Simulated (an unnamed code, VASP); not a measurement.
## AlN: VASP beside the unnamed code

```
Al N
1.0
     3.11387    0.00000    0.00000
    -1.55694    2.69669    0.00000
     0.00000    0.00000    4.98316
Al N
2 2
Direct
  0.66667 0.33333 0.49649
  0.33333 0.66667 0.99649
  0.66667 0.33333 0.87851
  0.33333 0.66667 0.37851
```

Alike in both runs: functional PBEsol; k mesh 12 × 12 × 6; occupations gaussian, width 0.02 eV; no spin polarisation.

The unnamed code relaxed the structure, and its values are those at the end. VASP's run is a single point on that final structure, the one shown.

|  | VASP | unnamed code |
| --- | --- | --- |
| version | VASP 6.6.1 | unnamed code |
| potentials or method | VASP PAW PBE potentials, release 64 (Al, N), cutoff 600 eV | scalar-relativistic, plane waves, PAW |
| valence electrons in the cell | 16 | 16 |

```csv
,VASP,unnamed code,unnamed code less VASP
gap on the k mesh at the Fermi level (eV),4.11,4.09,-0.016
least direct gap on the mesh (eV),4.11,4.09,-0.016
pressure (GPa),-0.2,0.0,+0.20
```

VASP's potentials were made for PBE, not for PBEsol.

Time and hardware:

|  | VASP | unnamed code |
| --- | --- | --- |
| wall time | not given | 8.2 s |
| run on | 1 core | 1 thread |
| processor | Intel Xeon 6975P-C (Granite Rapids) | Intel Xeon Platinum 8259CL (Skylake/Cascade Lake) |
| launch command | `mpirun -np 1 vasp_std > vasp.out` | `dft run input.yaml --threads 1 --pin off --max-ram 2560MiB --backend cpu --events-out ev --progress --plain --runs-dir out` |

Each run was timed once on a shared host, so it is rough. The unnamed code's time covers its whole relaxation, of 2 steps. The unnamed code was a development build. These times show the scale of the cost.
